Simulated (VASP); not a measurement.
Here is a VASP 6.6.1 calculation.

Contents of INCAR:

```
PREC = Accurate
ENCUT = 500
EDIFF = 1E-6
ISMEAR = -1
SIGMA = 0.05
LREAL = F
LASPH = T
NELM = 120
ALGO = Normal
ISIF = 2
LWAVE = F
LCHARG = F
GGA = PE
NBANDS = 19
GGA_COMPAT = F
```

File KPOINTS:

```
regular mesh
0
Gamma
  5 5 3
```

POSCAR

```
TiS2
1.0
    3.4120000000      0.0000000000      0.0000000000
   -1.7060000000      2.9548800000      0.0000000000
    0.0000000000      0.0000000000      5.6950000000
Ti S
1 2
Direct
    0.0000000000      0.0000000000      0.0000000000
    0.3316412172      0.6632824345      0.2500000000
    0.6666666667      0.3333333333      0.7500000000
```

Potentials or basis: VASP PAW PBE potentials, release 64 (Ti_sv, S).

The run is started by

```console
$ cat potpaw_PBE.64/Ti_sv/POTCAR potpaw_PBE.64/S/POTCAR > POTCAR
$ mpirun -np 1 vasp_std > vasp.out
```

(1) Predict the band gap on the k mesh.

(2) Predict the pressure.

(3) Estimate the largest force.

Answers

(1) zero (bands 12 and 13 overlap by 0.05 eV).

(2) 0.5 GPa.

(3) 0.111 eV/Å.

Caveat: the k points lie up to 0.43 Å⁻¹ apart.

Run time: the PBE single point behind this (3 atoms in its input) took 64 s (wall time) on one MPI rank of AMD EPYC 7R13. The host was shared with other jobs.
